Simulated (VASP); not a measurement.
# Rb (P6_3/mmc) in VASP: single point with PBEsol

Aim: the single point of Rb with PBEsol.

All numbers are computed with VASP 6.6.1; they aren't measurements. Logs are shortened: lines on timing, memory, paths and dates and some standing lists are left out, and cuts for length are marked.

### 1 The cell of the first run

Symmetry: P6_3/mmc, No. 194, hexagonal system. Conventional cell: a = 3.594 Å, b = 3.594 Å, c = 6.777 Å, α = 90.00°, β = 90.00°, γ = 120.00°. Rb (site symmetry -6m2) has 12 Rb at 3.59 to 3.97 Å within 4.7 Å.

This isn't the form of Rb at room conditions, which is bcc.

### 2 Single point, PBEsol

INCAR reads:

```
SYSTEM = Rb
ALGO = Normal
EDIFF = 1E-6
ENCUT = 500
GGA = PS
GGA_COMPAT = .FALSE.
ISIF = 2
ISMEAR = 0
LASPH = .TRUE.
LCHARG = .FALSE.
LREAL = .FALSE.
LWAVE = .FALSE.
NBANDS = 16
NELM = 120
PREC = Accurate
SIGMA = 0.091
```

KPOINTS reads:

```
k-points
0
G
  11 11 5
  0 0 0
```

POSCAR reads:

```
Rb
1.0
    3.5935270000      0.0000000000      0.0000000000
    1.7967580000      3.1120900000      0.0000000000
    0.0000000000      0.0000000000      6.7767910000
Rb
2
Direct
    0.6666600000      0.6666700000      0.2500000000
    0.3333300000      0.3333300000      0.7500000000
```

Potentials or basis: VASP PAW PBE potentials, release 64 (Rb_sv).

Launch:

```
$ cat potpaw_PBE.64/Rb_sv/POTCAR > POTCAR
$ mpirun -np 1 vasp_std > vasp.out
```

OUTCAR:

```text
SYSTEM = Rb
   EDIFF = 1E-6
   ENCUT = 500
   GGA = PS
   ISIF = 2
   ISMEAR = 0
   LASPH = .TRUE.
   LREAL = .FALSE.
   NELM = 120
   PREC = Accurate

 ion  position               nearest neighbor table
   1  0.667  0.667  0.250-   2 3.97   2 3.97   2 3.97   2 3.97   2 3.97   2 3.97   2 5.36   2 5.36
                             2 5.36   2 5.36   2 5.36   2 5.36
   2  0.333  0.333  0.750-   1 3.97   1 3.97   1 3.97   1 3.97   1 3.97   1 3.97   1 5.36   1 5.36
                             1 5.36   1 5.36   1 5.36   1 5.36

  LATTYP: Found a hexagonal cell.
 ALAT       =     3.5935279989
 C/A-ratio  =     1.8858322524

  Lattice vectors:

 A1 = (  -1.7967580000,  -3.1120900000,   0.0000000000)
 A2 = (   3.5935270000,   0.0000000000,   0.0000000000)
 A3 = (   0.0000000000,   0.0000000000,   6.7767910000)

Analysis of symmetry for initial positions (statically):
=====================================================================
 Subroutine PRICEL returns:
 Original cell was already a primitive cell.

 Routine SETGRP: Setting up the symmetry group for a
 hexagonal supercell.

 Subroutine GETGRP returns: Found  8 space group operations
 (whereof  2 operations were pure point group operations)
 out of a pool of 24 trial point group operations.

The static configuration has the point symmetry C_2 .
 The point group associated with its full space group is D_2h.

Analysis of symmetry for dynamics (positions and initial velocities):
=====================================================================
 Subroutine PRICEL returns:
 Original cell was already a primitive cell.

 Routine SETGRP: Setting up the symmetry group for a
 hexagonal supercell.

 Subroutine GETGRP returns: Found  8 space group operations
 (whereof  2 operations were pure point group operations)
 out of a pool of 24 trial point group operations.

The dynamic configuration has the point symmetry C_2 .
 The point group associated with its full space group is D_2h.

 Subroutine INISYM returns: Found  8 space group operations
 (whereof  2 operations are pure point group operations),
 and found     1 'primitive' translations

----------------------------------------------------------------------------------------

                                     Primitive cell

  volume of cell :      75.7874

  direct lattice vectors                    reciprocal lattice vectors
     3.593527000  0.000000000  0.000000000     0.278278137 -0.160663242  0.000000000
     1.796758000  3.112090000  0.000000000     0.000000000  0.321327468  0.000000000
     0.000000000  0.000000000  6.776791000     0.000000000  0.000000000  0.147562467

[... 86 lines left out ...]
   NSW    =      0    number of steps for IOM
   IBRION =     -1    ionic relax: 0-MD 1-quasi-New 2-CG
   NFREE  =      0    steps in history (QN), initial steepest desc. (CG)
   ISIF   =      2    stress and relaxation
   ISYM   =      2    0-nonsym 1-usesym 2-fastsym
   POTIM  = 0.5000    time-step for ionic-motion
   TEBEG  =    0.0;   TEEND  =   0.0 temperature during run
   PSTRESS=    0.0 pullay stress
   NELECT =      18.0000    total number of electrons
   NUPDOWN=      -1.0000    fix difference up-down
   EMIN   =  10.00;   EMAX   =-10.00  energy-range for DOS
   EFERMI =   0.00;   METHOD = LEGACY
   ISMEAR =     0;   SIGMA  =   0.09  broadening in eV -4-tet -1-fermi 0-gaus
   EFERMI_NEDOS =   21; number of points for ismear=-14 and -15
   IALGO  =     38    algorithm
   IMIX   =      4    mixing-type and parameters
     AMIX     =   0.40;   BMIX     =  1.00
     AMIX_MAG =   1.60;   BMIX_MAG =  1.00
  volume/ion in A,a.u.               =      37.89       255.72
  Fermi-wavevector in a.u.,A,eV,Ry     =   1.013833  1.915867 13.984861  1.027858
  Thomas-Fermi vector in A             =   2.147026
   LORBIT       =      0    0 simple, 1 ext, 2 COOP (PROOUT), +10 PAW based schemes
   GGA     = PS    functional components
   LHFCALC =     F    Hartree Fock is set to
   AEXX    =    0.0000 exact exchange contribution
   IVDW    =     0    specifies the selected vdW correction
   LEPSILON=     F    determine dielectric tensor
   LRPA    =     F    only Hartree local field effects (RPA)
 non-spin polarized calculation
 Gauss-broadening in eV      SIGMA  =   0.09
  energy-cutoff  :      500.00
  volume of cell :       75.79
 maximum number of plane-waves:      1953
 NGX is ok and might be reduce to    28

 number of electron      18.0000000 magnetization

 Free energy of the ion-electron system (eV)
  ---------------------------------------------------
  ext. energy  EPLUGINS =         0.00000000
  ---------------------------------------------------
  free energy    TOTEN  =        -0.36140170 eV

  energy without entropy =       -0.34877694  energy(sigma->0) =       -0.35508932

 E-fermi :   2.9789     XC(G=0):  -8.2740

 val. band max:        2.9718352180   @ k =   0.0000   0.4545   0.0000
 cond. band min:       2.9821282129   @ k =   0.3636   0.1818   0.4000
 fundamental gap:      0.0102929950
 Fermi energy:         2.9788874150

 k-point     1 :       0.0000    0.0000    0.0000
  band No.  band energies     occupation
      1     -26.1526      2.00000
      2     -26.0593      2.00000
      3     -10.7877      2.00000
      4      -9.7855      2.00000
      5      -9.5946      2.00000
      6      -9.5945      2.00000
[... 433 lines left out ...]
      3     -11.0023      2.00000
      4     -10.8659      2.00000
      5     -10.1568      2.00000
      6     -10.0229      2.00000
[... 8 lines left out ...]
     15       6.9595      0.00000
     16       9.8980      0.00000

 [... further k-points ...]

------------------------ aborting loop because EDIFF is reached ----------------------------------------

  FORCE on cell =-STRESS in cart. coord.  units (eV):
  Direction    XX          YY          ZZ          XY          YZ          ZX
  --------------------------------------------------------------------------------------
  -------------------------------------------------------------------------------------
  Total        4.9647228      4.9647334      3.4524638     -0.0000088      0.0000000      0.0000000
  in kB      104.9562809    104.9565059     72.9865049     -0.0001855      0.0000000      0.0000000
  external PRESSURE =      94.2997639 kB  Pullay stress =       0.0000000 kB

 VOLUME and BASIS-vectors are now :
 -----------------------------------------------------------------------------
  energy-cutoff  :      500.00
  volume of cell :       75.79
      direct lattice vectors                 reciprocal lattice vectors
     3.593527000  0.000000000  0.000000000     0.278278137 -0.160663242  0.000000000
     1.796758000  3.112090000  0.000000000     0.000000000  0.321327468  0.000000000
     0.000000000  0.000000000  6.776791000     0.000000000  0.000000000  0.147562467

 POSITION                                       TOTAL-FORCE (eV/Angst)
 -----------------------------------------------------------------------------------
      3.59351      2.07474      1.69420        -0.000000      0.000001      0.000000
      1.79674      1.03735      5.08259         0.000000     -0.000001      0.000000
 -----------------------------------------------------------------------------------
    total drift:                               -0.000000      0.000000     -0.000000

  FREE ENERGIE OF THE ION-ELECTRON SYSTEM (eV)
  ---------------------------------------------------
  free  energy   TOTEN  =        -0.3614016965 eV

  energy  without entropy=       -0.3487769384  energy(sigma->0) =       -0.35508932
```

OSZICAR:

```text
N       E                     dE             d eps       ncg     rms          rms(c)
DAV:   1     0.935228672930E+02    0.93523E+02   -0.79452E+03  3456   0.941E+02
DAV:   2     0.637644431649E+01   -0.87146E+02   -0.84300E+02  4768   0.195E+02
DAV:   3    -0.177961271684E+00   -0.65544E+01   -0.65247E+01  5536   0.486E+01
DAV:   4    -0.406837897479E+00   -0.22888E+00   -0.22877E+00  4736   0.655E+00
DAV:   5    -0.410608884823E+00   -0.37710E-02   -0.37709E-02  5064   0.747E-01    0.456E+00
DAV:   6    -0.369293148789E+00    0.41316E-01   -0.44962E-02  4016   0.123E+00    0.291E+00
DAV:   7    -0.362509868159E+00    0.67833E-02   -0.75825E-02  4224   0.156E+00    0.378E-01
DAV:   8    -0.361393054967E+00    0.11168E-02   -0.10007E-02  3984   0.614E-01    0.546E-02
DAV:   9    -0.361402894647E+00   -0.98397E-05   -0.31262E-04  5040   0.106E-01    0.221E-02
DAV:  10    -0.361401623358E+00    0.12713E-05   -0.93026E-06  4800   0.176E-02    0.102E-02
DAV:  11    -0.361401696452E+00   -0.73095E-07   -0.30718E-07  3064   0.485E-03
   1 F= -.36140170E+00 E0= -.35508932E+00  d E =-.126248E-01
```

It took 80 s on 1 thread of Intel Xeon 8481C, shared host; peak memory 0.24 GiB.

Results:

```yaml
Free_energy: -0.3614 eV
Pressure: 9.4 GPa
Band_gap_on_the_k_mesh: zero (bands 9 and 10 overlap by 2.04 eV)
```

Levels at points of the mesh, in eV from the Fermi level:
```
           k point  band 7  band 8  band 9  band 10  band 11  band 12
(0.00, 0.00, 0.00)  -12.50  -12.50   -3.03    -0.37     1.56     2.87
```

Caveat: the cell stands under pressure; the PAW data sets were made with another functional, which shifts forces and pressure a little.
